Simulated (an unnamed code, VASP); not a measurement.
Two plane-wave programs on Si

```xyz
17
Lattice="0.0000 5.4300 5.4300 5.4300 0.0000 5.4300 5.4300 5.4300 0.0000" Properties=species:S:1:pos:R:3 pbc="T T T"
Si   -0.0019    0.0056    0.0074
Si    1.3528    1.3572    1.3587
Si    2.7056    2.7103    0.0059
Si    4.0699    4.0705    1.3272
Si    2.7052    0.0045    2.7119
Si    4.0705    1.3255    4.0712
Si    5.4540    2.6880    2.6893
Si    6.8159    4.0719    4.0732
Si   -0.0015    2.7085    2.7105
Si    1.3166    4.0729    4.0730
Si    2.6884    5.4500    2.6958
Si    4.0696    6.8189    4.0750
Si    2.6907    2.6969    5.4492
Si    4.0702    4.0743    6.8209
Si    5.4527    5.4552    5.4567
Si    6.7936    6.7881    6.7860
Si    4.0769    4.0732    4.0714
```

Alike in both runs: functional PBE; k mesh 2 × 2 × 2; occupations gaussian, width 0.02 eV; no spin polarisation.

The unnamed code relaxed the structure, and its values are those at the end. VASP's run is a single point on that final structure, the one shown.

|  | VASP | unnamed code |
| --- | --- | --- |
| version | VASP 6.6.1 | unnamed code |
| potentials or method | VASP PAW PBE potentials, release 64 (Si) | scalar-relativistic, plane waves, PAW |
| plane-wave cutoff (eV) | 520 | 420 |
| valence electrons in the cell | 68 | 68 |

|  | VASP | unnamed code | unnamed code less VASP |
| --- | --- | --- | --- |
| rms of the force components (eV/Å) | 0.008 | 0.007 | -0.0002 |

The functional is the same, so the differences come from potentials, cutoffs and numerics.

The k mesh is coarse, so the values compare programs but aren't converged.

Time and hardware:

|  | unnamed code | VASP |
| --- | --- | --- |
| wall time | 18 s | not given |
| run on | 1 thread | 1 core |
| processor | Intel Xeon Platinum 8259CL (Skylake/Cascade Lake) | Intel Xeon Platinum 8175M (Skylake/Cascade Lake) |
| launch command | `dft run input.yaml --threads 1 --pin off --max-ram 3072MiB --backend cpu --events-out ev --progress --plain --runs-dir out` | `mpirun -np 1 vasp_std > vasp.out` |

Each time is that of a single run on a shared host, so it is rough. The unnamed code's time covers its whole relaxation, of 4 steps. The unnamed code was a development build.
